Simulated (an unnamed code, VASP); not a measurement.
Two plane-wave programs on LiBe16

```
Be Li
1.0
    -2.29000   -3.96640    0.00000
     3.43500   -1.98320    0.00000
     0.00000    0.00000    7.17686
Be Li
16 1
Direct
  0.78152 0.44258 0.99219
  0.51154 0.34980 0.24777
  0.76181 0.52753 0.49279
  0.51114 0.34975 0.73765
  0.57394 0.04185 0.99353
  0.25456 0.90515 0.24694
  0.50960 0.03513 0.49297
  0.25445 0.90491 0.73879
  0.18884 0.22308 0.99204
  0.01614 0.40564 0.24583
  0.26582 0.54917 0.49250
  0.01640 0.40568 0.73868
  0.97606 0.83681 0.99347
  0.74060 0.84399 0.24835
  0.00725 0.04277 0.49283
  0.74097 0.84436 0.73811
  0.37586 0.63191 0.99278
```

Alike in both runs: functional PBE; k mesh 4 × 4 × 3; occupations gaussian, width 0.1 eV; no spin polarisation.

The unnamed code relaxed the structure, and its values are those at the end. VASP's run is a single point on that final structure, the one shown.

```csv
,VASP,unnamed code
version,VASP 6.6.1,unnamed code
potentials or method,"VASP PAW PBE potentials, release 64 (Be, Li_sv)","scalar-relativistic, plane waves, PAW"
plane-wave cutoff (eV),520,420
valence electrons in the cell,35,35
```

The unnamed code gave:

```
rms of the force components (eV/Å) : 0.004
```

Q: Which values does VASP return?

A: rms of the force components (eV/Å): 0.005.

The k mesh is coarse, so the values compare programs but aren't converged. Noted on VASP's run: the cutoff is under 1.25 times that of the potentials, so the pressure is a little rough.

How long it took:

- unnamed code: 124 s of wall time on 1 thread of an Arm Neoverse V2, started by `dft run input.yaml --threads 1 --pin off --max-ram 3072MiB --backend cpu --events-out ev --progress --plain --runs-dir out`.

Each time is that of a single run on a shared host, so it is rough. The unnamed code's time covers its whole relaxation, of 17 steps. The unnamed code was a development build. These times show the scale of the cost.
